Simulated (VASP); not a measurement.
Write the native input for VASP 6.6.1 that does the following.

```yaml
Task: single point
Functional: r2SCAN
Potentials_or_basis: VASP PAW PBE potentials, release 64 (Sc_sv, Al)
Cutoff: 520 eV
k_mesh: 14 × 14 × 14
Occupations: gaussian, width 0.1 eV
Spin: no spin polarisation
Dipole_correction: no
Further_INCAR_settings: ALGO = Normal; EDIFF = 1e-07; NBANDS = 18
```

Crystal: ScAl3.

```xyz
4
Lattice="3.8404 0.0000 0.0000 0.0000 4.1422 0.0000 0.0000 0.0000 4.1422" Properties=species:S:1:pos:R:3 pbc="T T T"
Sc    0.0000    0.0000    0.0000
Al    1.9202    0.0000    2.0711
Al    0.0000    2.0711    2.0711
Al    1.9202    2.0711    0.0000
```

This cell differs from its parent crystal: uniaxial strain along a: -6.0 %, then relaxed in part.

These files were run (other wordings do the same):

POSCAR

```
ScAl3
1.0
    3.8404043764      0.0000000000      0.0000000000
    0.0000000000      4.1421775792      0.0000000000
    0.0000000000      0.0000000000      4.1421775792
Sc Al
1 3
Direct
    0.0000000000      0.0000000000      0.0000000000
    0.5000000000      0.0000000000      0.5000000000
    0.0000000000      0.5000000000      0.5000000000
    0.5000000000      0.5000000000      0.0000000000
```

INCAR.step1

```
ALGO = Normal ; EDIFF = 1E-4
ENCUT = 520 ; GGA = PE
ISMEAR = 0 ; LASPH = T
LCHARG = F ; LREAL = F
LWAVE = T ; NBANDS = 18
NELM = 80 ; PREC = Accurate
SIGMA = 0.1
```

INCAR.step2

```
ALGO = Normal ; EDIFF = 1E-7
ENCUT = 520 ; ISIF = 2
ISMEAR = 0 ; ISTART = 1
LASPH = T ; LCHARG = F
LMIXTAU = T ; LREAL = F
LWAVE = F ; METAGGA = R2SCAN
NBANDS = 18 ; NELM = 80
PREC = Accurate ; SIGMA = 0.1
```

KPOINTS

```
k-points
0
Gamma
  14 14 14
```

Potentials or basis: VASP PAW PBE potentials, release 64 (Sc_sv, Al).

Run with:

```console
$ cat potpaw_PBE.64/Sc_sv/POTCAR potpaw_PBE.64/Al/POTCAR > POTCAR
$ cp INCAR.step1 INCAR
$ mpirun -np 1 vasp_std > vasp.out
$ cp INCAR.step2 INCAR
$ mpirun -np 1 vasp_std > vasp.out
```

It gave:

| Quantity | Value |
| --- | --- |
| Pressure | 3.8 GPa |
| Band gap on the k mesh | zero (bands 10 and 11 overlap by 3.98 eV) |

Caveat: the cell differs from its parent crystal (uniaxial strain along a: -6.0 %, then relaxed in part); the stress differs along the axes, from 0 to 11 GPa; the PAW data sets were made with another functional, which shifts forces and pressure a little.

Wall time 9.4 min on 1 thread of AMD EPYC 9R45 96-Core Processor (Zen 5), with other jobs on the host, peak memory 0.4 GiB.
